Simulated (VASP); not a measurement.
# HBr (I4/mmm) in VASP: further runs, part 2 of 2

VASP 6.6.1.

## 3. Single point, PBEsol (biaxial strain in the a-b plane: +1.5 %)

The input, INCAR:

```
SYSTEM = HBr
ALGO     = Normal         ! electronic algorithm
EDIFF    = 1E-7           ! SCF threshold, eV
ENCUT    = 520            ! plane-wave cutoff, eV
GGA      = PS             ! functional
ISIF     = 2              ! what is computed and relaxed
ISMEAR   = 0              ! smearing method
LASPH    = .True.         ! aspherical terms in the spheres
LCHARG   = .True.         ! write CHGCAR
LELF     = .True.         ! ELF
LREAL    = .False.        ! projectors in reciprocal space
LVHAR    = .True.       
LWAVE    = .False.        ! write WAVECAR
NBANDS   = 16             ! bands
NELM     = 80             ! most SCF steps
PREC     = Accurate       ! precision mode
SIGMA    = 0.02           ! smearing width, eV
```

The input, KPOINTS:

```
k-points
0
Gamma
  6 6 8
  0 0 0
```

The input, POSCAR:

```
HBr
1.0
    5.5276015246      0.0000000000      0.0000000000
    0.0000000000      5.5276015246      0.0000000000
    0.0000000000      0.0000000000      3.3122220571
H Br
2 2
Direct
    0.0000000000      0.0000000000      0.0000000000
    0.5000000000      0.5000000000      0.5000000000
    0.0000000000      0.0000000000      0.5000000000
    0.5000000000      0.5000000000      0.0000000000
```

Potentials or basis: VASP PAW PBE potentials, release 64 (H, Br).

The run is started by

```
$ cat potpaw_PBE.64/H/POTCAR potpaw_PBE.64/Br/POTCAR > POTCAR
$ mpirun -np 1 vasp_std > vasp.out
```

OUTCAR:

```text
SYSTEM = HBr
   EDIFF = 1E-7
   ENCUT = 520
   GGA = PS
   ISIF = 2
   ISMEAR = 0
   LASPH = .True.
   LREAL = .False.
   NELM = 80
   PREC = Accurate

 ion  position               nearest neighbor table
   1  0.000  0.000  0.000-   3 1.66   3 1.66
   2  0.500  0.500  0.500-   4 1.66   4 1.66
   3  0.000  0.000  0.500-   1 1.66   1 1.66
   4  0.500  0.500  0.000-   2 1.66   2 1.66

  LATTYP: Found a simple tetragonal cell.
 ALAT       =     5.5276015246
 C/A-ratio  =     0.5992150560

  Lattice vectors:

 A1 = (   5.5276015246,   0.0000000000,   0.0000000000)
 A2 = (   0.0000000000,   5.5276015246,   0.0000000000)
 A3 = (   0.0000000000,   0.0000000000,   3.3122220571)

Analysis of symmetry for initial positions (statically):
=====================================================================
 Subroutine PRICEL returns following result:

  LATTYP: Found a body centered tetragonal cell.
 ALAT       =     5.5276015246
 C/A-ratio  =     0.5992150560

  Lattice vectors:

 A1 = (   2.7638007623,  -2.7638007623,  -1.6561110285)
 A2 = (  -2.7638007623,   2.7638007623,  -1.6561110286)
 A3 = (   2.7638007623,   2.7638007623,   1.6561110286)

   2 primitive cells build up your supercell.

 Routine SETGRP: Setting up the symmetry group for a
 simple tetragonal supercell.

 Subroutine GETGRP returns: Found 16 space group operations
 (whereof 16 operations were pure point group operations)
 out of a pool of 16 trial point group operations.

The static configuration has the point symmetry D_4h.

Analysis of symmetry for dynamics (positions and initial velocities):
=====================================================================
 Subroutine PRICEL returns following result:

  LATTYP: Found a body centered tetragonal cell.
 ALAT       =     5.5276015246
 C/A-ratio  =     0.5992150560

  Lattice vectors:

 A1 = (   2.7638007623,  -2.7638007623,  -1.6561110285)
 A2 = (  -2.7638007623,   2.7638007623,  -1.6561110286)
 A3 = (   2.7638007623,   2.7638007623,   1.6561110286)

   2 primitive cells build up your supercell.

 Routine SETGRP: Setting up the symmetry group for a
 simple tetragonal supercell.

 Subroutine GETGRP returns: Found 16 space group operations
 (whereof 16 operations were pure point group operations)
 out of a pool of 16 trial point group operations.

The dynamic configuration has the point symmetry D_4h.

 Subroutine INISYM returns: Found 16 space group operations
 (whereof 16 operations are pure point group operations),
 and found     2 'primitive' translations

----------------------------------------------------------------------------------------

                                     Primitive cell

  volume of cell :      50.6014

  direct lattice vectors                    reciprocal lattice vectors
     2.763800762 -2.763800762 -1.656111029     0.180910291  0.000000000 -0.301912125
    -2.763800762  2.763800762 -1.656111029     0.000000000  0.180910291 -0.301912125
     2.763800762  2.763800762  1.656111029     0.180910291  0.180910291  0.000000000

  length of vectors
     4.244984458  4.244984458  4.244984458     0.351965147  0.351965147  0.255845787

  position of ions in fractional coordinates (direct lattice)
     0.000000000  0.000000000  0.000000000
[... 35 lines left out ...]
  0.000000  0.000000  0.000000      1.000000
  0.166667  0.000000  0.000000      4.000000
  0.333333  0.000000  0.000000      4.000000
  0.500000  0.000000  0.000000      2.000000
  0.166667  0.166667  0.000000      4.000000
  0.333333  0.166667  0.000000      8.000000
[... 16 lines left out ...]
  0.333333  0.000000  0.250000      8.000000
  0.500000  0.000000  0.250000      4.000000
 [... further k-points ...]
   k-points           NKPTS =     50   k-points in BZ     NKDIM =     50   number of bands    NBANDS=     16
   number of dos      NEDOS =    301   number of ions     NIONS =      4
   total plane-waves  NPLWV =  49392
   dimension x,y,z NGX =    42 NGY =   42 NGZ =   28
   dimension x,y,z NGXF=    84 NGYF=   84 NGZF=   56
   ions per type =               2   2
   NGX,Y,Z   is equivalent  to a cutoff of  12.63, 12.63, 14.05 a.u.
   NGXF,Y,Z  is equivalent  to a cutoff of  25.26, 25.26, 28.11 a.u.
 SYSTEM =  HBr
   PREC   = accura    normal or accurate (medium, high low for compatibility)
   ISTART =      0    job   : 0-new  1-cont  2-samecut
   ICHARG =      2    charge: 1-file 2-atom 10-const
   ISPIN  =      1    spin polarized calculation?
   LNONCOLLINEAR =      F non collinear calculations
   LSORBIT =      F    spin-orbit coupling
   LASPH  =      T    aspherical Exc in radial PAW
   ENCUT  =  520.0 eV  38.22 Ry    6.18 a.u.  10.28 10.28  6.16*2*pi/ulx,y,z
   NELM   =     80;   NELMIN=  2; NELMDL= -5     # of ELM steps
   EDIFF  = 0.1E-06   stopping-criterion for ELM
   LREAL  =      F    real-space projection
   EDIFFG = 0.1E-05   stopping-criterion for IOM
   NSW    =      0    number of steps for IOM
   IBRION =     -1    ionic relax: 0-MD 1-quasi-New 2-CG
   NFREE  =      0    steps in history (QN), initial steepest desc. (CG)
   ISIF   =      2    stress and relaxation
   ISYM   =      2    0-nonsym 1-usesym 2-fastsym
   POTIM  = 0.5000    time-step for ionic-motion
   TEBEG  =    0.0;   TEEND  =   0.0 temperature during run
   PSTRESS=    0.0 pullay stress
   NELECT =      16.0000    total number of electrons
   NUPDOWN=      -1.0000    fix difference up-down
   EMIN   =  10.00;   EMAX   =-10.00  energy-range for DOS
   EFERMI =   0.00;   METHOD = LEGACY
   ISMEAR =     0;   SIGMA  =   0.02  broadening in eV -4-tet -1-fermi 0-gaus
   EFERMI_NEDOS =   21; number of points for ismear=-14 and -15
   IALGO  =     38    algorithm
   IMIX   =      4    mixing-type and parameters
     AMIX     =   0.40;   BMIX     =  1.00
     AMIX_MAG =   1.60;   BMIX_MAG =  1.00
  volume/ion in A,a.u.               =      25.30       170.74
  Fermi-wavevector in a.u.,A,eV,Ry     =   0.885219  1.672821 10.661688  0.783612
  Thomas-Fermi vector in A             =   2.006223
   LORBIT       =      0    0 simple, 1 ext, 2 COOP (PROOUT), +10 PAW based schemes
   GGA     = PS    functional components
   LHFCALC =     F    Hartree Fock is set to
   AEXX    =    0.0000 exact exchange contribution
   IVDW    =     0    specifies the selected vdW correction
   LEPSILON=     F    determine dielectric tensor
   LRPA    =     F    only Hartree local field effects (RPA)
 non-spin polarized calculation
 Gauss-broadening in eV      SIGMA  =   0.02
  energy-cutoff  :      520.00
  volume of cell :      101.20
 maximum number of plane-waves:      2756
 NGX is ok and might be reduce to    42

 number of electron      15.9999997 magnetization

 Free energy of the ion-electron system (eV)
  ---------------------------------------------------
  ext. energy  EPLUGINS =         0.00000000
  ---------------------------------------------------
  free energy    TOTEN  =       -10.09053878 eV

  energy without entropy =      -10.09053878  energy(sigma->0) =      -10.09053878

 E-fermi :  -2.6977     XC(G=0):  -6.7832

 val. band max:       -2.8074668076   @ k =   0.5000   0.5000   0.3750
 cond. band min:      -1.2564049105   @ k =   0.0000   0.0000   0.0000
 fundamental gap:      1.5510618970
 Fermi energy:        -2.6976987896

 k-point     1 :       0.0000    0.0000    0.0000
  band No.  band energies     occupation
      1     -17.1201      2.00000
      2     -16.9182      2.00000
      3      -4.2356      2.00000
      4      -4.2356      2.00000
      5      -3.2488      2.00000
      6      -3.1729      2.00000
[... 433 lines left out ...]
      3      -7.6165      2.00000
      4      -7.6165      2.00000
      5      -3.4781      2.00000
      6      -3.4781      2.00000
[... 8 lines left out ...]
     15       8.7040      0.00000
     16       8.7040      0.00000

 [... further k-points ...]

------------------------ aborting loop because EDIFF is reached ----------------------------------------

  FORCE on cell =-STRESS in cart. coord.  units (eV):
  Direction    XX          YY          ZZ          XY          YZ          ZX
  --------------------------------------------------------------------------------------
  -------------------------------------------------------------------------------------
  Total       -0.0428109     -0.0428109      1.2921422      0.0000000      0.0000000      0.0000000
  in kB       -0.6777542     -0.6777542     20.4563420      0.0000000      0.0000000      0.0000000
  external PRESSURE =       6.3669445 kB  Pullay stress =       0.0000000 kB

 VOLUME and BASIS-vectors are now :
 -----------------------------------------------------------------------------
  energy-cutoff  :      520.00
  volume of cell :      101.20
      direct lattice vectors                 reciprocal lattice vectors
     5.527601525  0.000000000  0.000000000     0.180910291  0.000000000  0.000000000
     0.000000000  5.527601525  0.000000000     0.000000000  0.180910291  0.000000000
     0.000000000  0.000000000  3.312222057     0.000000000  0.000000000  0.301912125

 POSITION                                       TOTAL-FORCE (eV/Angst)
 -----------------------------------------------------------------------------------
      0.00000      0.00000      0.00000        -0.000000     -0.000000     -0.000000
      2.76380      2.76380      1.65611        -0.000000     -0.000000     -0.000000
      0.00000      0.00000      1.65611        -0.000000     -0.000000     -0.000000
      2.76380      2.76380      0.00000         0.000000      0.000000      0.000000
 -----------------------------------------------------------------------------------
    total drift:                                0.000000     -0.000000     -0.000000

  FREE ENERGIE OF THE ION-ELECTRON SYSTEM (eV)
  ---------------------------------------------------
  free  energy   TOTEN  =       -10.0905387837 eV

  energy  without entropy=      -10.0905387837  energy(sigma->0) =      -10.09053878
```

Run time: 31 s. Hardware: 1 thread of Intel Xeon 6975P-C (Granite Rapids), shared host; peak memory 0.25 GiB.

Results:

* Free energy: -10.0905 eV
* Pressure: 0.6 GPa
* Band gap on the k mesh: 1.55 eV

Stress tensor (GPa, compression positive):
```
-0.07  0.00  0.00
 0.00 -0.07  0.00
 0.00  0.00  2.05
```

Levels at points of the mesh, in eV from the valence-band top:
```
           k point  band 6  band 7  band 8  band 9  band 10  band 11
(0.00, 0.00, 0.00)   -0.37   -0.37   -0.27    1.55     1.79     5.91
(0.50, 0.00, 0.00)   -0.94   -0.35   -0.35    1.67     1.67     8.06
(0.50, 0.50, 0.00)   -0.35   -0.23   -0.23    1.67     1.67     8.48
(0.00, 0.00, 0.50)   -0.14   -0.14   -0.14    8.88     8.88     8.88
(0.50, 0.00, 0.50)   -0.19   -0.12   -0.12    7.49     7.49     8.38
(0.50, 0.50, 0.50)   -0.23   -0.23   -0.23    8.38     8.38     8.38
```

Caveat: the cell differs from its parent crystal (biaxial strain in the a-b plane: +1.5 %); the PAW data sets were made with another functional, which shifts forces and pressure a little. A k mesh can miss the band edges.
